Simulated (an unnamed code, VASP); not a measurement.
## Two plane-wave programs on Bi2Se3

```
Bi Se
1.0
     2.09190    1.20776    9.85186
    -2.09190    1.20776    9.85186
     0.00000   -2.41551    9.85186
Bi Se
2 3
Direct
  0.39854 0.39854 0.39854
  0.60146 0.60146 0.60146
  0.21599 0.21599 0.21599
  0.78401 0.78401 0.78401
  0.00000 0.00000 0.00000
```

Change from the starting cell: hydrostatic strain +1.0%.

Alike in both runs: task single point; functional r2SCAN; k mesh 8 × 8 × 8; no spin polarisation.

|  | VASP | unnamed code |
| --- | --- | --- |
| version | VASP 6.6.1 | unnamed code |
| potentials or method | VASP PAW PBE potentials, release 64 (Bi_d, Se) | plane waves, PAW |
| plane-wave cutoff (eV) | 520 | 500 |
| occupations | gaussian, width 0.01 eV | fixed |
| valence electrons in the cell | 48 | 78 |

|  | VASP | unnamed code | unnamed code less VASP |
| --- | --- | --- | --- |
| gap on the k mesh at the Fermi level (eV) | 0.67 | 0.68 | +0.004 |
| pressure (GPa) | -0.1 | -0.1 | -0.01 |
| traceless stress, the component that is largest in VASP (GPa) | 0.35 | 0.36 | +0.006 |
| rms of the force components (eV/Å) | 0.015 | 0.021 | +0.0064 |

VASP's potentials were made for PBE, not for r2SCAN. Atom by atom the forces differ by 0.007 eV/Å (rms over components). VASP's potentials hold 48 valence electrons a cell and the unnamed code's 78, so a difference there can come from the potentials and not from the codes.

Spin-orbit coupling is off throughout.

Run times:

- unnamed code: 18 s of wall time on 2 threads of an AMD EPYC 7R13 (Zen 3), started by `dft run input.yaml --threads 2 --pin off --max-ram 20275MiB --backend cpu --events-out ev --progress --plain --runs-dir out`.

Each time is that of a single run on a shared host, so it is rough. A time includes anything else that the run computed. The unnamed code was a development build.
